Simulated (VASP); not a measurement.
Wanted: the native input for a VASP 6.6.1 run.

```yaml
Task: single point
Functional: PBE
Potentials_or_basis: VASP PAW PBE potentials, release 64 (Sc_sv, S)
Cutoff: 500 eV
k_mesh: 3 × 3 × 3
Occupations: gaussian, width 0.2 eV
Spin: no spin polarisation
Dipole_correction: no
Further_INCAR_settings: ALGO = Normal; EDIFF = 1e-06; NBANDS = 40
```

The structure of Sc4S3 lies in POSCAR:

```
Sc4S3
1.0
    5.3626628978      0.0000000000      0.0000000000
    0.0000000000      5.3626628978      0.0000000000
    0.0000000000      0.0000000000      5.3626628978
Sc S
4 3
Direct
    0.5000000000      0.0000000000      0.0000000000
    0.0000000000      0.5000000000      0.0000000000
    0.0000000000      0.0000000000      0.5000000000
    0.0000000000      0.0000000000      0.0000000000
    0.0000000000      0.5000000000      0.5000000000
    0.5000000000      0.0000000000      0.5000000000
    0.5000000000      0.5000000000      0.0000000000
```

The cell was generated, and may not be a known phase.

One way to write it, as run:

INCAR

```
SYSTEM = Sc4S3
  PREC = Accurate
  ENCUT = 500
  EDIFF = 1E-6
  ISMEAR = 0
  SIGMA = 0.2
  LREAL = .False.
  LASPH = .True.
  NELM = 120
  ALGO = Normal
  ISIF = 2
  LWAVE = .False.
  LCHARG = .False.
  GGA = PE
  NBANDS = 40
  GGA_COMPAT = .False.
```

KPOINTS

```
Automatic mesh
0
Gamma
  3 3 3
  0 0 0
```

Potentials or basis: VASP PAW PBE potentials, release 64 (Sc_sv, S).

Launch:

```bash
$ cat potpaw_PBE.64/Sc_sv/POTCAR potpaw_PBE.64/S/POTCAR > POTCAR
$ mpirun -np 1 vasp_std > vasp.out
```

Results of the run:

```yaml
Pressure: -0.1 GPa
Band_gap_on_the_k_mesh: zero (bands 31 and 32 overlap by 0.89 eV)
```

Caveat: the k points lie up to 0.39 Å⁻¹ apart, too coarse for converged energies and pressures of a metal.

It took 27 s on 1 thread of Intel Xeon 8481C, with other jobs on the host, peak memory 0.24 GiB.
